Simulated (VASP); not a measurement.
Crystal: MgSe.

```
CELL_PARAMETERS angstrom
0.00000 2.72550 2.72550
2.72550 0.00000 2.72550
2.72550 2.72550 0.00000
ATOMIC_POSITIONS crystal
Mg 0.00000 0.00000 0.00000
Se 0.50000 0.50000 0.50000
```

Base run:

| Quantity | Value |
| --- | --- |
| Program | VASP 6.6.1 |
| Functional | r2SCAN |
| Potentials or basis | VASP PAW PBE potentials, release 64 (Mg, Se) |
| Cutoff | 660 eV |
| k mesh | 8 × 8 × 8 |
| Occupations | gaussian, width 0.05 eV |
| Spin | no spin polarisation |

Its results: band gap on the k mesh 2.46 eV (least direct gap 3.50 eV); pressure 0.5 GPa.

The run is repeated on the same cell with these changes: functional from r2SCAN to PBE; cutoff from 660 eV to 600 eV; k mesh from 8 × 8 × 8 to 12 × 12 × 12. What comes out?

Band gap on the k mesh 1.80 eV (least direct gap 2.60 eV); pressure 1.9 GPa.

Several settings changed at once.

Caveats: the PAW data sets were made with another functional, which shifts forces and pressure a little (at least some runs).

A k mesh can miss the band edges.

Wall time of the runs with 2 atoms in the input: PBE single point, 46 s; r2SCAN single point, 1.9 min. They ran on one MPI rank of Intel Xeon 8259CL. Launch command: `mpirun -np 1 vasp_std > vasp.out`. This isn't a like-for-like benchmark. The hosts were shared with other jobs.
